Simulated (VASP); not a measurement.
**Zn: single point with PBEsol**

Zn:

```xyz
2
Lattice="2.5898 0.0000 0.0000 -1.2949 2.2429 0.0000 0.0000 0.0000 4.4864" Properties=species:S:1:pos:R:3 pbc="T T T"
Zn    0.0000    1.4952    1.1216
Zn    1.2949    0.7476    3.3648
```

```yaml
Program: VASP 6.6.1
Task: single point
Functional: PBEsol
Potentials_or_basis: VASP PAW PBE potentials, release 64 (Zn)
Cutoff: 520 eV
k_mesh: 14 × 14 × 7
Occupations: methfessel-paxton, width 0.1 eV
Spin: no spin polarisation
```

```
Pressure               : 8.6 GPa
Band gap on the k mesh : zero (bands 12 and 13 overlap by 3.38 eV)
```

Stress tensor (GPa, compression positive):
```
8.69 0.00 0.00
0.00 8.69 0.00
0.00 0.00 8.54
```

Levels at points of the mesh, in eV from the Fermi level:
```tsv
k point	band 8	band 9	band 10	band 11	band 12	band 13	band 14	band 15	band 16	band 17
(0.00, 0.00, 0.00)	-7.80	-7.80	-7.42	-7.42	-4.19	-2.10	17.66	17.86	17.86	19.18
(0.50, 0.00, 0.00)	-7.38	-7.28	-7.24	-3.71	-2.71	3.43	3.64	5.42	6.16	9.93
```

Run time: 38 s on 1 thread of Intel(R) Xeon(R) Platinum 8259CL CPU @ 2.50GHz (Skylake/Cascade Lake) (shared host), peak memory 0.16 GiB.

Caveat: the cell stands under pressure; the PAW data sets were made with another functional, which shifts forces and pressure a little.
